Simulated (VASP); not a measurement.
# Hg (P6/mmm) in VASP: single point with r2SCAN

Aim: the single point of Hg with r2SCAN.

Everything below comes from runs of VASP 6.6.1. Logs are shortened: lines on timing, memory, paths and dates and some standing lists are left out, and cuts for length are marked.

### Step 1. The cell of the first run

Symmetry: P6/mmm, No. 191, hexagonal system. The conventional cell has a = 5.467 Å, b = 5.467 Å, c = 3.185 Å, α = 90.00°, β = 90.00°, γ = 120.00°. Within 4.2 Å of Hg (site symmetry -6m2) lie 11 Hg at 3.16 to 3.54 Å. Hg (site symmetry 6/mmm) has 14 Hg at 3.19 to 3.54 Å within 4.2 Å.

### Step 2. Single point, r2SCAN

POSCAR reads:

```
Hg
1.0
    5.4666964342      0.0000000000      0.0000000000
   -2.7333482171      4.7342979868      0.0000000000
    0.0000000000      0.0000000000      3.1852178100
Hg
3
Direct
    0.3333333300      0.6666666700      0.5000000000
    0.6666666700      0.3333333300      0.5000000000
    0.0000000000      0.0000000000      0.0000000000
```

INCAR.step1 reads:

```
PREC = Accurate
ENCUT = 550
ISMEAR = 0
SIGMA = 0.1
LREAL = False
LASPH = True
NELM = 120
NBANDS = 25
GGA = PE
ALGO = Normal
EDIFF = 1E-5
LWAVE = True
LCHARG = False
GGA_COMPAT = False
```

INCAR.step2 reads:

```
PREC = Accurate
ENCUT = 550
EDIFF = 1E-6
ISMEAR = 0
SIGMA = 0.1
LREAL = False
LASPH = True
NELM = 120
ALGO = Normal
ISIF = 2
LWAVE = False
LCHARG = True
METAGGA = R2SCAN
LMIXTAU = True
LELF = True
LVHAR = True
NBANDS = 25
ISTART = 1
GGA_COMPAT = False
```

KPOINTS reads:

```
Automatic mesh
0
Gamma
  6 6 6
```

Potentials or basis: VASP PAW PBE potentials, release 64 (Hg).

Run with:

```console
$ cat potpaw_PBE.64/Hg/POTCAR > POTCAR
$ cp INCAR.step1 INCAR
$ mpirun -np 1 vasp_std > vasp.out
$ cp INCAR.step2 INCAR
$ mpirun -np 1 vasp_std > vasp.out
```

OUTCAR:

```text
PREC = Accurate
   ENCUT = 550
   EDIFF = 1E-6
   ISMEAR = 0
   LREAL = False
   LASPH = True
   NELM = 120
   ISIF = 2
   METAGGA = R2SCAN
   ISTART = 1

 ion  position               nearest neighbor table
   1  0.333  0.667  0.500-   2 3.16   2 3.16   2 3.16   3 3.54   3 3.54   3 3.54   3 3.54   3 3.54
                             3 3.54
   2  0.667  0.333  0.500-   1 3.16   1 3.16   1 3.16   3 3.54   3 3.54   3 3.54   3 3.54   3 3.54
                             3 3.54
   3  0.000  0.000  0.000-   1 3.54   2 3.54   1 3.54   2 3.54   2 3.54   2 3.54   1 3.54   1 3.54
                             2 3.54   2 3.54   1 3.54   1 3.54

  LATTYP: Found a hexagonal cell.
 ALAT       =     5.4666964342
 C/A-ratio  =     0.5826586218

  Lattice vectors:

 A1 = (   5.4666964342,   0.0000000000,   0.0000000000)
 A2 = (  -2.7333482171,   4.7342979868,   0.0000000000)
 A3 = (   0.0000000000,   0.0000000000,   3.1852178100)

Analysis of symmetry for initial positions (statically):
=====================================================================
 Subroutine PRICEL returns:
 Original cell was already a primitive cell.

 Routine SETGRP: Setting up the symmetry group for a
 hexagonal supercell.

 Subroutine GETGRP returns: Found 24 space group operations
 (whereof 24 operations were pure point group operations)
 out of a pool of 24 trial point group operations.

The static configuration has the point symmetry D_6h.

Analysis of symmetry for dynamics (positions and initial velocities):
=====================================================================
 Subroutine PRICEL returns:
 Original cell was already a primitive cell.

 Routine SETGRP: Setting up the symmetry group for a
 hexagonal supercell.

 Subroutine GETGRP returns: Found 24 space group operations
 (whereof 24 operations were pure point group operations)
 out of a pool of 24 trial point group operations.

The dynamic configuration has the point symmetry D_6h.

 Subroutine INISYM returns: Found 24 space group operations
 (whereof 24 operations are pure point group operations),
 and found     1 'primitive' translations

----------------------------------------------------------------------------------------

                                     Primitive cell

  volume of cell :      82.4365

  direct lattice vectors                    reciprocal lattice vectors
     5.466696434  0.000000000  0.000000000     0.182925833  0.105612279  0.000000000
    -2.733348217  4.734297987  0.000000000     0.000000000  0.211224558  0.000000000
     0.000000000  0.000000000  3.185217810     0.000000000  0.000000000  0.313950273

  length of vectors
     5.466696434  5.466696434  3.185217810     0.211224558  0.211224558  0.313950273

  position of ions in fractional coordinates (direct lattice)
     0.333333330  0.666666670  0.500000000
     0.666666670  0.333333330  0.500000000
     0.000000000  0.000000000  0.000000000

  ion indices of the primitive-cell ions
   primitive index   ion index
                 1           1
                 2           2
                 3           3

----------------------------------------------------------------------------------------

 KPOINTS: Automatic mesh

Automatic generation of k-mesh.
 Grid dimensions read from file:
 generate k-points for:    6    6    6

 Generating k-lattice:

  Cartesian coordinates                     Fractional coordinates (reciprocal lattice)
     0.030487639  0.017602047  0.000000000     0.166666667 -0.000000000  0.000000000
     0.000000000  0.035204093  0.000000000     0.000000000  0.166666667  0.000000000
     0.000000000  0.000000000  0.052325045     0.000000000  0.000000000  0.166666667

  Length of vectors
     0.035204093  0.035204093  0.052325045

  Shift w.r.t. Gamma in fractional coordinates (k-lattice)
     0.000000000  0.000000000  0.000000000

 Subroutine IBZKPT returns following result:
 ===========================================

 Found     28 irreducible k-points:

 Following reciprocal coordinates:
            Coordinates               Weight
  0.000000  0.000000  0.000000      1.000000
  0.166667 -0.000000  0.000000      6.000000
  0.333333 -0.000000  0.000000      6.000000
  0.500000 -0.000000  0.000000      3.000000
  0.166667  0.166667  0.000000      6.000000
  0.333333  0.166667  0.000000     12.000000
[... 16 lines left out ...]
  0.166667 -0.000000  0.500000      6.000000
  0.333333 -0.000000  0.500000      6.000000
 [... further k-points ...]
   k-points           NKPTS =     28   k-points in BZ     NKDIM =     28   number of bands    NBANDS=     25
   number of dos      NEDOS =    301   number of ions     NIONS =      3
   total plane-waves  NPLWV =  42336
   dimension x,y,z NGX =    42 NGY =   42 NGZ =   24
   dimension x,y,z NGXF=    84 NGYF=   84 NGZF=   48
   ions per type =               3
   NGX,Y,Z   is equivalent  to a cutoff of  12.77, 12.77, 12.53 a.u.
   NGXF,Y,Z  is equivalent  to a cutoff of  25.54, 25.54, 25.05 a.u.
 SYSTEM =  unknown system
   PREC   = accura    normal or accurate (medium, high low for compatibility)
   ISTART =      1    job   : 0-new  1-cont  2-samecut
   ICHARG =      0    charge: 1-file 2-atom 10-const
   ISPIN  =      1    spin polarized calculation?
   LNONCOLLINEAR =      F non collinear calculations
   LSORBIT =      F    spin-orbit coupling
   LASPH  =      T    aspherical Exc in radial PAW
   ENCUT  =  550.0 eV  40.42 Ry    6.36 a.u.  10.45 10.45  6.09*2*pi/ulx,y,z
   NELM   =    120;   NELMIN=  2; NELMDL=  0     # of ELM steps
   EDIFF  = 0.1E-05   stopping-criterion for ELM
   LREAL  =      F    real-space projection
   EDIFFG = 0.1E-04   stopping-criterion for IOM
   NSW    =      0    number of steps for IOM
   IBRION =     -1    ionic relax: 0-MD 1-quasi-New 2-CG
   NFREE  =      0    steps in history (QN), initial steepest desc. (CG)
   ISIF   =      2    stress and relaxation
   ISYM   =      2    0-nonsym 1-usesym 2-fastsym
   POTIM  = 0.5000    time-step for ionic-motion
   TEBEG  =    0.0;   TEEND  =   0.0 temperature during run
   PSTRESS=    0.0 pullay stress
   NELECT =      36.0000    total number of electrons
   NUPDOWN=      -1.0000    fix difference up-down
   EMIN   =  10.00;   EMAX   =-10.00  energy-range for DOS
   EFERMI =   0.00;   METHOD = LEGACY
   ISMEAR =     0;   SIGMA  =   0.10  broadening in eV -4-tet -1-fermi 0-gaus
   EFERMI_NEDOS =   21; number of points for ismear=-14 and -15
   IALGO  =     38    algorithm
   IMIX   =      4    mixing-type and parameters
     AMIX     =   0.40;   BMIX     =  1.00
     AMIX_MAG =   1.60;   BMIX_MAG =  1.00
  volume/ion in A,a.u.               =      27.48       185.44
  Fermi-wavevector in a.u.,A,eV,Ry     =   1.242041  2.347116 20.989227  1.542665
  Thomas-Fermi vector in A             =   2.376412
   LORBIT       =      0    0 simple, 1 ext, 2 COOP (PROOUT), +10 PAW based schemes
   METAGGA = R2SCAN    functional components
   LHFCALC =     F    Hartree Fock is set to
   AEXX    =    0.0000 exact exchange contribution
   IVDW    =     0    specifies the selected vdW correction
   LEPSILON=     F    determine dielectric tensor
   LRPA    =     F    only Hartree local field effects (RPA)
 non-spin polarized calculation
 Gauss-broadening in eV      SIGMA  =   0.10
  energy-cutoff  :      550.00
  volume of cell :       82.44
 maximum number of plane-waves:      2460
 NGX is ok and might be reduce to    42

 number of electron      36.0000004 magnetization

 Free energy of the ion-electron system (eV)
  ---------------------------------------------------
  ext. energy  EPLUGINS =         0.00000000
  ---------------------------------------------------
  free energy    TOTEN  =      -148.10595482 eV

  energy without entropy =     -148.10319774  energy(sigma->0) =     -148.10457628

 E-fermi :   1.4975     XC(G=0): -10.5596

 val. band max:        1.4722861452   @ k =   0.5000  -0.0000   0.5000
 cond. band min:       1.5061787775   @ k =   0.5000  -0.0000   0.1667
 fundamental gap:      0.0338926323
 Fermi energy:         1.4975114103

 k-point     1 :       0.0000    0.0000    0.0000
  band No.  band energies     occupation
      1      -6.5830      2.00000
      2      -6.2116      2.00000
      3      -5.8223      2.00000
      4      -5.6489      2.00000
      5      -5.4483      2.00000
      6      -5.4483      2.00000
[... 17 lines left out ...]
     24      15.0161      0.00000
     25      15.5858      0.00000

 k-point     2 :       0.1667   -0.0000    0.0000
  band No.  band energies     occupation
      1      -6.3762      2.00000
      2      -6.1799      2.00000
      3      -5.8526      2.00000
      4      -5.7207      2.00000
      5      -5.5893      2.00000
      6      -5.5837      2.00000
[... 17 lines left out ...]
     24      13.5704      0.00000
     25      14.3762      0.00000

 k-point     3 :       0.3333   -0.0000    0.0000
  band No.  band energies     occupation
      1      -6.1015      2.00000
      2      -6.0274      2.00000
      3      -5.9335      2.00000
      4      -5.8550      2.00000
      5      -5.6988      2.00000
      6      -5.5742      2.00000
[... 17 lines left out ...]
     24      11.4265      0.00000
     25      11.9792      0.00000

 k-point     4 :       0.5000   -0.0000    0.0000
  band No.  band energies     occupation
      1      -6.1191      2.00000
      2      -6.0223      2.00000
      3      -5.9697      2.00000
      4      -5.8061      2.00000
      5      -5.7332      2.00000
      6      -5.3903      2.00000
[... 17 lines left out ...]
     24      10.4566      0.00000
     25      12.7547      0.00000
[... 477 lines left out ...]
 k-point    22 :       0.0000    0.0000    0.5000
  band No.  band energies     occupation
      1      -5.9862      2.00000
      2      -5.9862      2.00000
      3      -5.7806      2.00000
      4      -5.7806      2.00000
      5      -5.5707      2.00000
      6      -5.3415      2.00000
[... 17 lines left out ...]
     24       7.1376      0.00000
     25       7.1376      0.00000

 k-point    23 :       0.1667   -0.0000    0.5000
  band No.  band energies     occupation
      1      -5.9571      2.00000
      2      -5.9464      2.00000
      3      -5.9212      2.00000
      4      -5.7890      2.00000
      5      -5.4232      2.00000
      6      -5.4190      2.00000
[... 17 lines left out ...]
     24       7.0735      0.00000
     25       8.1593      0.00000

 k-point    24 :       0.3333   -0.0000    0.5000
  band No.  band energies     occupation
      1      -5.9689      2.00000
      2      -5.8870      2.00000
      3      -5.8578      2.00000
      4      -5.8080      2.00000
      5      -5.5159      2.00000
      6      -5.5044      2.00000
[... 17 lines left out ...]
     24       8.9340      0.00000
     25       9.9121      0.00000

 [... further k-points ...]

------------------------ aborting loop because EDIFF is reached ----------------------------------------

  FORCE on cell =-STRESS in cart. coord.  units (eV):
  Direction    XX          YY          ZZ          XY          YZ          ZX
  --------------------------------------------------------------------------------------
  -------------------------------------------------------------------------------------
  Total       -0.0486511     -0.0486511     -0.2687089      0.0000000      0.0000000      0.0000000
  in kB       -0.9455471     -0.9455471     -5.2224344      0.0000000      0.0000000      0.0000000
  external PRESSURE =      -2.3711762 kB  Pullay stress =       0.0000000 kB

 VOLUME and BASIS-vectors are now :
 -----------------------------------------------------------------------------
  energy-cutoff  :      550.00
  volume of cell :       82.44
      direct lattice vectors                 reciprocal lattice vectors
     5.466696434  0.000000000  0.000000000     0.182925833  0.105612279  0.000000000
    -2.733348217  4.734297987  0.000000000     0.000000000  0.211224558  0.000000000
     0.000000000  0.000000000  3.185217810     0.000000000  0.000000000  0.313950273

 POSITION                                       TOTAL-FORCE (eV/Angst)
 -----------------------------------------------------------------------------------
     -0.00000      3.15620      1.59261         0.000000      0.000000      0.000000
      2.73335      1.57810      1.59261        -0.000000      0.000000      0.000000
      0.00000      0.00000      0.00000        -0.000000      0.000000      0.000000
 -----------------------------------------------------------------------------------
    total drift:                                0.000000     -0.000000     -0.000000

  FREE ENERGIE OF THE ION-ELECTRON SYSTEM (eV)
  ---------------------------------------------------
  free  energy   TOTEN  =      -148.1059548201 eV

  energy  without entropy=     -148.1031977397  energy(sigma->0) =     -148.10457628
```

Wall time 4.2 min (1 thread of Intel Xeon (Emerald Rapids), shared host); peak memory 0.23 GiB.

What came out:

- Free energy: -148.1060 eV
- Pressure: -0.2 GPa
- Band gap on the k mesh: zero (bands 18 and 19 overlap by 2.84 eV)

Stress tensor (GPa, compression positive):
```
-0.09  0.00  0.00
 0.00 -0.09  0.00
 0.00  0.00 -0.52
```

Caveat: the PAW data sets were made with another functional, which shifts forces and pressure a little; spin-orbit coupling is left out, which moves the levels of the heavy elements.

The gap in the log of VASP goes by the Fermi energy; the results here count the filled bands.